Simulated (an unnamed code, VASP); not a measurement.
## Two plane-wave programs on Cu3Au

```
Cu Au
1.0
     3.73512    0.00000    0.00000
     0.00000    3.73512    0.00000
     0.00000    0.00000    3.73512
Cu Au
3 1
Cartesian
  0.0000 1.8676 1.8676
  1.8676 0.0000 1.8676
  1.8676 1.8676 0.0000
  0.0000 0.0000 0.0000
```

Alike in both runs: task single point; functional r2SCAN; k mesh 12 × 12 × 12; occupations gaussian, width 0.1 eV; no spin polarisation.

```csv
,VASP,unnamed code
version,VASP 6.6.1,unnamed code
potentials or method,"VASP PAW PBE potentials, release 64 (Cu, Au)","scalar-relativistic, plane waves, PAW"
plane-wave cutoff (eV),660,500
valence electrons in the cell,44,76
```

|  | VASP | unnamed code | unnamed code less VASP |
| --- | --- | --- | --- |
| gap on the k mesh at the Fermi level (eV) | none | none | - |
| pressure (GPa) | 0.3 | 0.0 | -0.27 |

VASP's potentials were made for PBE, not for r2SCAN. A gap of «none» marks a metal or a gap that the smearing closes. VASP's potentials hold 44 valence electrons a cell and the unnamed code's 76, so a difference there can come from the potentials and not from the codes.

Neither program's run includes spin-orbit coupling.

How long it took:

- unnamed code: 32 s of wall time on 4 threads of an Intel Xeon at 2.5 GHz (Skylake/Cascade Lake), started by `dft run input.yaml --threads 4 --pin off --max-ram 12288MiB --backend cpu --events-out ev --progress --plain --runs-dir out`.

Each run was timed once on a host shared with other jobs, which can slow it. A time includes anything else that the run computed. The unnamed code was a development build.
